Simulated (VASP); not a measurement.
# Zn (P6_3/mmc) in VASP: notebook

Runs on Zn. Level: PBE. Tasks: single point.

All numbers are computed with VASP 6.6.1; they aren't measurements. Logs are shortened: lines on timing, memory, paths and dates and some standing lists are left out, and cuts for length are marked.

### 1 The cell of the first run

The structure is hexagonal, space group P6_3/mmc (No. 194). The conventional cell has a = 2.615 Å, b = 2.615 Å, c = 4.865 Å, α = 90.00°, β = 90.00°, γ = 120.00°. Within 3.5 Å of Zn (site symmetry -6m2) lie 12 Zn at 2.62 to 2.86 Å.

### 2 Single point, PBE

INCAR

```
SYSTEM = Zn
PREC = Accurate
ENCUT = 500
EDIFF = 1E-6
ISMEAR = -1
SIGMA = 0.15
LREAL = .False.
LASPH = .True.
NELM = 120
ALGO = Normal
ISIF = 2
LWAVE = .False.
LCHARG = .False.
GGA = PE
NBANDS = 19
GGA_COMPAT = .False.
```

KPOINTS

```
Automatic mesh
0
Gamma
  10 10 5
  0 0 0
```

POSCAR

```
Zn
1.0
    2.6154949103      0.0000000000      0.0000000000
   -1.3077474551      2.2650852041      0.0000000000
    0.0000000000      0.0000000000      4.8646246159
Zn
2
Direct
    0.3333333333      0.6666666667      0.2500000000
    0.6666666667      0.3333333333      0.7500000000
```

Potentials or basis: VASP PAW PBE potentials, release 64 (Zn).

Run with:

```console
$ cat potpaw_PBE.64/Zn/POTCAR > POTCAR
$ mpirun -np 1 vasp_std > vasp.out
```

OUTCAR:

```text
SYSTEM = Zn
   PREC = Accurate
   ENCUT = 500
   EDIFF = 1E-6
   ISMEAR = -1
   LREAL = .False.
   LASPH = .True.
   NELM = 120
   ISIF = 2
   GGA = PE

 ion  position               nearest neighbor table
   1  0.333  0.667  0.250-   2 2.86   2 2.86   2 2.86   2 2.86   2 2.86   2 2.86
   2  0.667  0.333  0.750-   1 2.86   1 2.86   1 2.86   1 2.86   1 2.86   1 2.86

  LATTYP: Found a hexagonal cell.
 ALAT       =     2.6154949103
 C/A-ratio  =     1.8599250936

  Lattice vectors:

 A1 = (   2.6154949103,   0.0000000000,   0.0000000000)
 A2 = (  -1.3077474551,   2.2650852041,   0.0000000000)
 A3 = (   0.0000000000,   0.0000000000,   4.8646246159)

Analysis of symmetry for initial positions (statically):
=====================================================================
 Subroutine PRICEL returns:
 Original cell was already a primitive cell.

 Routine SETGRP: Setting up the symmetry group for a
 hexagonal supercell.

 Subroutine GETGRP returns: Found 24 space group operations
 (whereof 12 operations were pure point group operations)
 out of a pool of 24 trial point group operations.

The static configuration has the point symmetry D_3d.
 The point group associated with its full space group is D_6h.

Analysis of symmetry for dynamics (positions and initial velocities):
=====================================================================
 Subroutine PRICEL returns:
 Original cell was already a primitive cell.

 Routine SETGRP: Setting up the symmetry group for a
 hexagonal supercell.

 Subroutine GETGRP returns: Found 24 space group operations
 (whereof 12 operations were pure point group operations)
 out of a pool of 24 trial point group operations.

The dynamic configuration has the point symmetry D_3d.
 The point group associated with its full space group is D_6h.

 Subroutine INISYM returns: Found 24 space group operations
 (whereof 12 operations are pure point group operations),
 and found     1 'primitive' translations

----------------------------------------------------------------------------------------

                                     Primitive cell

  volume of cell :      28.8196

  direct lattice vectors                    reciprocal lattice vectors
     2.615494910  0.000000000  0.000000000     0.382336817  0.220742248  0.000000000
    -1.307747455  2.265085204  0.000000000     0.000000000  0.441484496  0.000000000
     0.000000000  0.000000000  4.864624616     0.000000000  0.000000000  0.205565707

  length of vectors
     2.615494910  2.615495056  4.864624616     0.441484521  0.441484496  0.205565707

  position of ions in fractional coordinates (direct lattice)
     0.333333333  0.666666667  0.250000000
     0.666666667  0.333333333  0.750000000

  ion indices of the primitive-cell ions
   primitive index   ion index
                 1           1
                 2           2

----------------------------------------------------------------------------------------

 KPOINTS: Automatic mesh

Automatic generation of k-mesh.
 Grid dimensions read from file:
 generate k-points for:   10   10    5

 Generating k-lattice:

  Cartesian coordinates                     Fractional coordinates (reciprocal lattice)
     0.038233682  0.022074225  0.000000000     0.100000000  0.000000000  0.000000000
     0.000000000  0.044148450  0.000000000     0.000000000  0.100000000  0.000000000
     0.000000000  0.000000000  0.041113141     0.000000000  0.000000000  0.200000000

  Length of vectors
     0.044148452  0.044148450  0.041113141

  Shift w.r.t. Gamma in fractional coordinates (k-lattice)
     0.000000000  0.000000000  0.000000000

 Subroutine IBZKPT returns following result:
 ===========================================

 Found     42 irreducible k-points:

 Following reciprocal coordinates:
            Coordinates               Weight
  0.000000  0.000000  0.000000      1.000000
  0.100000  0.000000  0.000000      6.000000
  0.200000  0.000000  0.000000      6.000000
  0.300000  0.000000  0.000000      6.000000
  0.400000  0.000000  0.000000      6.000000
  0.500000  0.000000  0.000000      3.000000
[... 16 lines left out ...]
  0.300000  0.100000  0.200000     24.000000
  0.400000  0.100000  0.200000     24.000000
 [... further k-points ...]
   k-points           NKPTS =     42   k-points in BZ     NKDIM =     42   number of bands    NBANDS=     19
   number of dos      NEDOS =    301   number of ions     NIONS =      2
   total plane-waves  NPLWV =  14400
   dimension x,y,z NGX =    20 NGY =   20 NGZ =   36
   dimension x,y,z NGXF=    40 NGYF=   40 NGZF=   72
   ions per type =               2
   NGX,Y,Z   is equivalent  to a cutoff of  12.71, 12.71, 12.30 a.u.
   NGXF,Y,Z  is equivalent  to a cutoff of  25.42, 25.42, 24.61 a.u.
 SYSTEM =  Zn
   PREC   = accura    normal or accurate (medium, high low for compatibility)
   ISTART =      0    job   : 0-new  1-cont  2-samecut
   ICHARG =      2    charge: 1-file 2-atom 10-const
   ISPIN  =      1    spin polarized calculation?
   LNONCOLLINEAR =      F non collinear calculations
   LSORBIT =      F    spin-orbit coupling
   LASPH  =      T    aspherical Exc in radial PAW
   ENCUT  =  500.0 eV  36.75 Ry    6.06 a.u.   4.77  4.77  8.87*2*pi/ulx,y,z
   NELM   =    120;   NELMIN=  2; NELMDL= -5     # of ELM steps
   EDIFF  = 0.1E-05   stopping-criterion for ELM
   LREAL  =      F    real-space projection
   EDIFFG = 0.1E-04   stopping-criterion for IOM
   NSW    =      0    number of steps for IOM
   IBRION =     -1    ionic relax: 0-MD 1-quasi-New 2-CG
   NFREE  =      0    steps in history (QN), initial steepest desc. (CG)
   ISIF   =      2    stress and relaxation
   ISYM   =      2    0-nonsym 1-usesym 2-fastsym
   POTIM  = 0.5000    time-step for ionic-motion
   TEBEG  =    0.0;   TEEND  =   0.0 temperature during run
   PSTRESS=    0.0 pullay stress
   NELECT =      24.0000    total number of electrons
   NUPDOWN=      -1.0000    fix difference up-down
   EMIN   =  10.00;   EMAX   =-10.00  energy-range for DOS
   EFERMI =   0.00;   METHOD = LEGACY
   ISMEAR =    -1;   SIGMA  =   0.15  broadening in eV -4-tet -1-fermi 0-gaus
   EFERMI_NEDOS =   21; number of points for ismear=-14 and -15
   IALGO  =     38    algorithm
   IMIX   =      4    mixing-type and parameters
     AMIX     =   0.40;   BMIX     =  1.00
     AMIX_MAG =   1.60;   BMIX_MAG =  1.00
  volume/ion in A,a.u.               =      14.41        97.24
  Fermi-wavevector in a.u.,A,eV,Ry     =   1.540220  2.910593 32.276782  2.372277
  Thomas-Fermi vector in A             =   2.646337
   LORBIT       =      0    0 simple, 1 ext, 2 COOP (PROOUT), +10 PAW based schemes
   GGA     = PE    functional components
   LHFCALC =     F    Hartree Fock is set to
   AEXX    =    0.0000 exact exchange contribution
   IVDW    =     0    specifies the selected vdW correction
   LEPSILON=     F    determine dielectric tensor
   LRPA    =     F    only Hartree local field effects (RPA)
 non-spin polarized calculation
  energy-cutoff  :      500.00
  volume of cell :       28.82
 maximum number of plane-waves:       744
 NGX is ok and might be reduce to    20

 number of electron      24.0000035 magnetization

 Free energy of the ion-electron system (eV)
  ---------------------------------------------------
  ext. energy  EPLUGINS =         0.00000000
  ---------------------------------------------------
  free energy    TOTEN  =        -2.21925241 eV

  energy without entropy =       -2.19403299  energy(sigma->0) =       -2.20664270

 E-fermi :   3.4705     XC(G=0): -11.8360

 val. band max:        3.2769234688   @ k =   0.1000   0.0000   0.2000
 cond. band min:       3.5096872264   @ k =   0.4000   0.0000   0.0000
 fundamental gap:      0.2327637576
 Fermi energy:         3.4704625327

 k-point     1 :       0.0000    0.0000    0.0000
  band No.  band energies     occupation
      1      -7.3327      2.00000
      2      -5.3612      2.00000
      3      -4.5812      2.00000
      4      -4.3211      2.00000
      5      -4.3211      2.00000
      6      -4.2659      2.00000
[... 11 lines left out ...]
     18      23.2238      0.00000
     19      23.3439      0.00000

 k-point     2 :       0.1000    0.0000    0.0000
  band No.  band energies     occupation
      1      -7.0260      2.00000
      2      -5.2257      2.00000
      3      -4.5508      2.00000
      4      -4.3505      2.00000
      5      -4.2967      2.00000
      6      -4.2457      2.00000
[... 11 lines left out ...]
     18      21.7590      0.00000
     19      23.7993      0.00000

 k-point     3 :       0.2000    0.0000    0.0000
  band No.  band energies     occupation
      1      -6.1607      2.00000
      2      -4.9613      2.00000
      3      -4.5088      2.00000
      4      -4.4065      2.00000
      5      -4.3028      2.00000
      6      -4.2238      2.00000
[... 11 lines left out ...]
     18      19.9846      0.00000
     19      20.1177      0.00000

 k-point     4 :       0.3000    0.0000    0.0000
  band No.  band energies     occupation
      1      -5.2292      2.00000
      2      -4.9439      2.00000
      3      -4.6191      2.00000
      4      -4.3788      2.00000
      5      -4.2164      2.00000
      6      -4.1803      2.00000
[... 11 lines left out ...]
     18      19.0722      0.00000
     19      20.9272      0.00000

 k-point     5 :       0.4000    0.0000    0.0000
  band No.  band energies     occupation
      1      -5.1046      2.00000
      2      -5.0216      2.00000
      3      -4.8140      2.00000
      4      -4.2986      2.00000
      5      -4.2216      2.00000
      6      -4.1403      2.00000
[... 11 lines left out ...]
     18      18.5233      0.00000
     19      20.0325      0.00000
[... 334 lines left out ...]
      2      -5.0012      2.00000
      3      -4.5255      2.00000
      4      -4.4120      2.00000
      5      -4.3985      2.00000
      6      -4.2001      2.00000
[... 11 lines left out ...]
     18      19.4800      0.00000
     19      23.5681      0.00000

 k-point    22 :       0.2000    0.1000    0.2000
  band No.  band energies     occupation
      1      -5.2851      2.00000
      2      -4.7964      2.00000
      3      -4.5624      2.00000
      4      -4.4738      2.00000
      5      -4.4566      2.00000
      6      -4.2510      2.00000
[... 11 lines left out ...]
     18      17.6315      0.00000
     19      20.3750      0.00000

 k-point    23 :       0.3000    0.1000    0.2000
  band No.  band energies     occupation
      1      -4.9890      2.00000
      2      -4.9038      2.00000
      3      -4.6727      2.00000
      4      -4.5187      2.00000
      5      -4.2268      2.00000
      6      -4.0783      2.00000
[... 11 lines left out ...]
     18      16.4499      0.00000
     19      18.9598      0.00000

 k-point    24 :       0.4000    0.1000    0.2000
  band No.  band energies     occupation
      1      -5.0323      2.00000
      2      -5.0126      2.00000
      3      -4.7527      2.00000
      4      -4.5185      2.00000
      5      -4.2041      2.00000
      6      -4.0291      2.00000
[... 11 lines left out ...]
     18      15.8100      0.00000
     19      20.1821      0.00000

 [... further k-points ...]

------------------------ aborting loop because EDIFF is reached ----------------------------------------

  FORCE on cell =-STRESS in cart. coord.  units (eV):
  Direction    XX          YY          ZZ          XY          YZ          ZX
  --------------------------------------------------------------------------------------
  -------------------------------------------------------------------------------------
  Total        0.9269715      0.9269717      0.6944403      0.0000000      0.0000000     -0.0000000
  in kB       51.5334515     51.5334591     38.6062611      0.0000000      0.0000000     -0.0000000
  external PRESSURE =      47.2243906 kB  Pullay stress =       0.0000000 kB

 VOLUME and BASIS-vectors are now :
 -----------------------------------------------------------------------------
  energy-cutoff  :      500.00
  volume of cell :       28.82
      direct lattice vectors                 reciprocal lattice vectors
     2.615494910  0.000000000  0.000000000     0.382336817  0.220742248  0.000000000
    -1.307747455  2.265085204  0.000000000     0.000000000  0.441484496  0.000000000
     0.000000000  0.000000000  4.864624616     0.000000000  0.000000000  0.205565707

 POSITION                                       TOTAL-FORCE (eV/Angst)
 -----------------------------------------------------------------------------------
     -0.00000      1.51006      1.21616         0.000000     -0.000000      0.000000
      1.30775      0.75503      3.64847        -0.000000      0.000000     -0.000000
 -----------------------------------------------------------------------------------
    total drift:                               -0.000000      0.000000      0.000000

  FREE ENERGIE OF THE ION-ELECTRON SYSTEM (eV)
  ---------------------------------------------------
  free  energy   TOTEN  =        -2.2192524069 eV

  energy  without entropy=       -2.1940329887  energy(sigma->0) =       -2.20664270
```

It took 14 s on 1 thread of Intel Xeon 8481C, shared host; peak memory 0.15 GiB.

What came out:

```yaml
Free_energy: -2.2193 eV
Pressure: 4.7 GPa
Band_gap_on_the_k_mesh: zero (bands 12 and 13 overlap by 4.14 eV)
```

Stress tensor (GPa, compression positive):
```
5.15 0.00 0.00
0.00 5.15 0.00
0.00 0.00 3.86
```

Levels at points of the mesh, in eV from the Fermi level:
```tsv
k point	band 10	band 11	band 12	band 13	band 14	band 15
(0.00, 0.00, 0.00)	-7.15	-7.15	-3.88	-2.98	14.09	17.81
(0.50, 0.00, 0.00)	-6.93	-2.97	-2.15	2.79	3.64	4.46
```

Caveat: the cell stands under pressure.

### 3 Single point, PBE

This run uses another cell than the first one, of 14.72 Å³/atom.

INCAR

```
SYSTEM = Zn
PREC     = Accurate       ! precision mode
ENCUT    = 500            ! plane-wave cutoff, eV
EDIFF    = 1E-6           ! SCF threshold, eV
ISMEAR   = -1             ! smearing method
SIGMA    = 0.15           ! smearing width, eV
LREAL    = .False.        ! projectors in reciprocal space
LASPH    = .True.         ! aspherical terms in the spheres
NELM     = 120            ! most SCF steps
ALGO     = Normal         ! electronic algorithm
ISIF     = 2              ! what is computed and relaxed
LWAVE    = .False.        ! write WAVECAR
LCHARG   = .False.        ! write CHGCAR
GGA      = PE             ! functional
NBANDS   = 19             ! bands
GGA_COMPAT= .False.
```

KPOINTS is that of step 2.

POSCAR

```
Zn
1.0
    2.6339144954      0.0000000000      0.0000000000
   -1.3169572477      2.2810370340      0.0000000000
    0.0000000000      0.0000000000      4.8988836645
Zn
2
Direct
    0.3333333333      0.6666666667      0.2500000000
    0.6666666667      0.3333333333      0.7500000000
```

Potentials or basis: VASP PAW PBE potentials, release 64 (Zn).

Run with:

```console
$ cat potpaw_PBE.64/Zn/POTCAR > POTCAR
$ mpirun -np 1 vasp_std > vasp.out
```

It took 15 s on 1 thread of Intel Xeon (Emerald Rapids), shared host; peak memory 0.15 GiB.

The run converged. Its results:

| Item | Value |
| --- | --- |
| Free energy | -2.2335 eV |
| Pressure | 2.8 GPa |
| Band gap on the k mesh | zero (bands 12 and 13 overlap by 4.15 eV) |

Stress tensor (GPa, compression positive):
```
2.94 0.00 0.00
0.00 2.94 0.00
0.00 0.00 2.40
```

Levels at points of the mesh, in eV from the Fermi level:
```tsv
k point	band 8	band 9	band 10	band 11	band 12	band 13	band 14	band 15	band 16	band 17
(0.00, 0.00, 0.00)	-7.33	-7.33	-7.11	-7.11	-3.77	-3.00	13.89	17.59	17.94	17.94
(0.50, 0.00, 0.00)	-7.13	-6.92	-6.90	-2.90	-2.14	2.74	3.61	4.32	5.82	10.41
```

### 4 Single point, PBE

This run uses another cell than the first one, of 15.33 Å³/atom.

INCAR

```
PREC = Accurate
ENCUT = 500
EDIFF = 1E-6
ISMEAR = -1
SIGMA = 0.15
LREAL = False
LASPH = True
NELM = 120
ALGO = Normal
ISIF = 2
LWAVE = False
LCHARG = False
GGA = PE
NBANDS = 19
GGA_COMPAT = False
```

KPOINTS

```
Automatic mesh
0
Gamma
  10 10 5
```

POSCAR

```
Zn
1.0
    2.6700000000      0.0000000000      0.0000000000
   -1.3350000000      2.3122880000      0.0000000000
    0.0000000000      0.0000000000      4.9660000000
Zn
2
Direct
    0.3333333333      0.6666666667      0.2500000000
    0.6666666667      0.3333333333      0.7500000000
```

Run with:

```console
$ cat potpaw_PBE.64/Zn/POTCAR > POTCAR
$ mpirun -np 1 vasp_std > vasp.out
```

It took 14 s on 1 thread of Intel Xeon 8481C, shared host; peak memory 0.15 GiB.

The run converged. Its results:

```yaml
Free_energy: -2.2416 eV
Pressure: -0.5 GPa
Band_gap_on_the_k_mesh: zero (bands 12 and 13 overlap by 4.16 eV)
```

Stress tensor (GPa, compression positive):
```
-0.70  0.00  0.00
 0.00 -0.70  0.00
 0.00  0.00 -0.03
```

Levels at points of the mesh, in eV from the Fermi level:
| k point | band 8 | band 9 | band 10 | band 11 | band 12 | band 13 | band 14 | band 15 | band 16 | band 17 |
| --- | --- | --- | --- | --- | --- | --- | --- | --- | --- | --- |
| (0.00, 0.00, 0.00) | -7.25 | -7.25 | -7.05 | -7.05 | -3.56 | -3.03 | 13.52 | 17.16 | 17.40 | 17.40 |
| (0.50, 0.00, 0.00) | -7.06 | -6.87 | -6.85 | -2.77 | -2.11 | 2.63 | 3.57 | 4.07 | 5.72 | 10.15 |

### 5 Single point, PBE

This run uses another cell than the first one, of 15.02 Å³/atom.

INCAR

```
  PREC = Accurate
  ENCUT = 500
  EDIFF = 1E-6
  ISMEAR = -1
  SIGMA = 0.15
  LREAL = False
  LASPH = True
  NELM = 120
  ALGO = Normal
  ISIF = 2
  LWAVE = False
  LCHARG = False
  GGA = PE
  NBANDS = 19
  GGA_COMPAT = False
```

KPOINTS is that of step 4.

POSCAR

```
Zn
1.0
    2.6520799970      0.0000000000      0.0000000000
   -1.3260399985      2.2967688210      0.0000000000
    0.0000000000      0.0000000000      4.9326701367
Zn
2
Direct
    0.3333333333      0.6666666667      0.2500000000
    0.6666666667      0.3333333333      0.7500000000
```

Run with:

```console
$ cat potpaw_PBE.64/Zn/POTCAR > POTCAR
$ mpirun -np 1 vasp_std > vasp.out
```

Wall time 14 s (1 thread of Intel Xeon 8481C, shared host); peak memory 0.15 GiB.

Results (log left out):

```
Free energy            : -2.2406 eV
Pressure               : 1.0 GPa
Band gap on the k mesh : zero (bands 12 and 13 overlap by 4.16 eV)
```

Stress tensor (GPa, compression positive):
```
1.00 0.00 0.00
0.00 1.00 0.00
0.00 0.00 1.11
```

Levels at points of the mesh, in eV from the Fermi level:
```csv
k point,band 9,band 10,band 11,band 12,band 13,band 14,band 15,band 16
"(0.00, 0.00, 0.00)",-7.29,-7.08,-7.08,-3.67,-3.01,13.71,17.37,17.67
"(0.50, 0.00, 0.00)",-6.89,-6.87,-2.83,-2.13,2.68,3.59,4.19,5.77
```

### 6 Single point, PBE

This run uses another cell than the first one, of 15.64 Å³/atom.

INCAR

```
SYSTEM = Zn
PREC = Accurate
ENCUT = 500
EDIFF = 1E-6
ISMEAR = -1
SIGMA = 0.15
LREAL = .False.
LASPH = .True.
NELM = 120
ALGO = Normal
ISIF = 2
LWAVE = .False.
LCHARG = .True.
GGA = PE
LELF = .True.
LVHAR = .True.
NBANDS = 19
GGA_COMPAT = .False.
```

KPOINTS

```
regular mesh
0
Gamma
  10 10 5
  0 0 0
```

POSCAR

```
Zn
1.0
    2.6876826345      0.0000000000      0.0000000000
   -1.3438413173      2.3276016118      0.0000000000
    0.0000000000      0.0000000000      4.9988883757
Zn
2
Direct
    0.3333333333      0.6666666667      0.2500000000
    0.6666666667      0.3333333333      0.7500000000
```

Potentials or basis: VASP PAW PBE potentials, release 64 (Zn).

Run with:

```console
$ cat potpaw_PBE.64/Zn/POTCAR > POTCAR
$ mpirun -np 1 vasp_std > vasp.out
```

It took 12 s on 1 thread of Intel Xeon 8481C, shared host; peak memory 0.15 GiB.

The run converged. Its results:

```
Free energy            : -2.2372 eV
Pressure               : -1.8 GPa
Band gap on the k mesh : zero (bands 12 and 13 overlap by 4.17 eV)
```

Stress tensor (GPa, compression positive):
```
-2.18  0.00  0.00
 0.00 -2.18  0.00
 0.00  0.00 -1.05
```

Levels at points of the mesh, in eV from the Fermi level:
```
           k point  band 10  band 11  band 12  band 13  band 14  band 15
(0.00, 0.00, 0.00)    -7.02    -7.02    -3.47    -3.04    13.34    16.96
(0.50, 0.00, 0.00)    -6.83    -2.71    -2.10     2.58     3.55     3.95
```

### 7 The runs side by side

```tsv
cell	gap on the mesh (eV)	pressure (GPa)
a = 2.615, b = 2.615, c = 4.865 Å, angles 90.0, 90.0, 120.0°, 2 atoms	none	4.7
a = 2.634, b = 2.634, c = 4.899 Å, angles 90.0, 90.0, 120.0°, 2 atoms	none	2.8
a = 2.670, b = 2.670, c = 4.966 Å, angles 90.0, 90.0, 120.0°, 2 atoms	none	-0.5
a = 2.652, b = 2.652, c = 4.933 Å, angles 90.0, 90.0, 120.0°, 2 atoms	none	1.0
a = 2.688, b = 2.688, c = 4.999 Å, angles 90.0, 90.0, 120.0°, 2 atoms	none	-1.8
```

Alike in all rows: task single point; level PBE; potentials or basis VASP PAW PBE potentials, release 64 (Zn); no spin polarisation; k mesh 10 × 10 × 5; cutoff (eV) 500; smearing fermi-dirac 0.15 eV.

Caveats: the cell stands under pressure (at least some runs).

Absolute energies hang on the potentials; compare differences alone.

The gap in the log of VASP goes by the Fermi energy; the results here count the filled bands.